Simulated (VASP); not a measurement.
ZrTi3N4, 8 atoms in the cell. Symmetry: P-6m2, No. 187, hexagonal system. The conventional cell has a = 3.002 Å, b = 3.002 Å, c = 10.491 Å, α = 90.00°, β = 90.00°, γ = 120.00°. Zr (site symmetry -6m2) has 6 N at 2.24 Å and 6 Zr at 3.00 Å and 6 Ti at 3.20 Å within 3.3 Å. Within 2.8 Å of Ti (site symmetry 3m) lie 6 N at 2.15 Å. Within 2.8 Å of Ti (site symmetry -6m2) lie 6 N at 2.15 Å. N (site symmetry 3m) has 3 Ti at 2.15 Å and 3 Zr at 2.24 Å and 8 N at 2.55 to 3.00 Å within 3.1 Å. N (site symmetry 3m) has 6 Ti at 2.15 Å and 2 N at 2.55 Å within 2.8 Å. 

- Program: VASP 6.6.1
- Task: relaxation of cell and atoms
- Functional: PBE
- Potentials or basis: VASP PAW PBE potentials, release 64 (Zr_sv, Ti_sv, N)
- Cutoff: 600 eV
- k mesh: 12 × 12 × 4
- Occupations: gaussian, width 0.1 eV
- Spin: no spin polarisation
- Dipole correction: no
- Further INCAR settings: ALGO = Normal; EDIFF = 1e-07; IBRION = 2; EDIFFG = -0.01; NSW = 100; ISIF = 3

Potentials or basis: VASP PAW PBE potentials, release 64 (Zr_sv, Ti_sv, N).

The run is started by

```sh
$ cat potpaw_PBE.64/Zr_sv/POTCAR potpaw_PBE.64/Ti_sv/POTCAR potpaw_PBE.64/N/POTCAR > POTCAR
$ mpirun -np 1 vasp_std > vasp.out
```

Hardware: 1 thread of Oxide Virtual Turin-like Processor, with other jobs on the host.

Question: Estimate the wall time of this run.

Answer: It took 21 min on 1 thread of Oxide Virtual Turin-like Processor, on a shared host, peak memory 0.32 GiB. Counts: scf iterations 71, k points 57, ion steps 6.
